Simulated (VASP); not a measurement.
Runs of VASP 6.6.1 on YN (zincblende type). The structure is that of space group F-43m (No. 216), or close to it. The cells are those of the table. 

| task | cell | cutoff (eV) | gap on the mesh (eV) | pressure (GPa) |
| --- | --- | --- | --- | --- |
| electric field gradients | a = 3.806 Å, angles 60.0°, 2 atoms | 520 | 1.90 | -5.9 |
| electric field gradients | a = 3.733 Å, angles 60.0°, 2 atoms | 520 | 2.04 | (a) |
| single point | a = 3.806 Å, angles 60.0°, 2 atoms | 600 | 1.90 | -6.0 |
| single point | a = 3.657 Å, angles 60.0°, 2 atoms | 600 | 2.20 | (b) |
| electric field gradients | a = 3.770 Å, angles 60.0°, 2 atoms | 520 | 1.97 | -3.3 |
| single point | a = 3.695 Å, angles 60.0°, 2 atoms | 600 | 2.12 | 3.4 |
| single point | a = 3.733 Å, angles 60.0°, 2 atoms | 600 | 2.04 | -0.2 |
| electric field gradients | a = 3.657 Å, angles 60.0°, 2 atoms | 520 | 2.20 | 7.6 |
| single point | a = 3.770 Å, angles 60.0°, 2 atoms | 600 | 1.97 | -3.3 |
| electric field gradients | a = 3.695 Å, angles 60.0°, 2 atoms | 520 | 2.12 | 3.5 |

Alike in all rows: level PBE; potentials or basis VASP PAW PBE potentials, release 64 (Y_sv, N); no spin polarisation; k mesh 12 × 12 × 12; smearing fermi-dirac 0.08 eV.

Estimate the missing entries.

(a) -0.1; (b) 7.5.

A k mesh can miss the band edges, and the runs leave out spin-orbit coupling on Y.

Run times: 10 timed runs behind this (inputs of 2 atoms) needed 30 to 43 s of wall time each (median 36 s), on one MPI rank of Intel Xeon Platinum 8488C (Sapphire Rapids). Launch command: `mpirun -np 1 vasp_std > vasp.out`. The hosts were shared, so the times are rough.
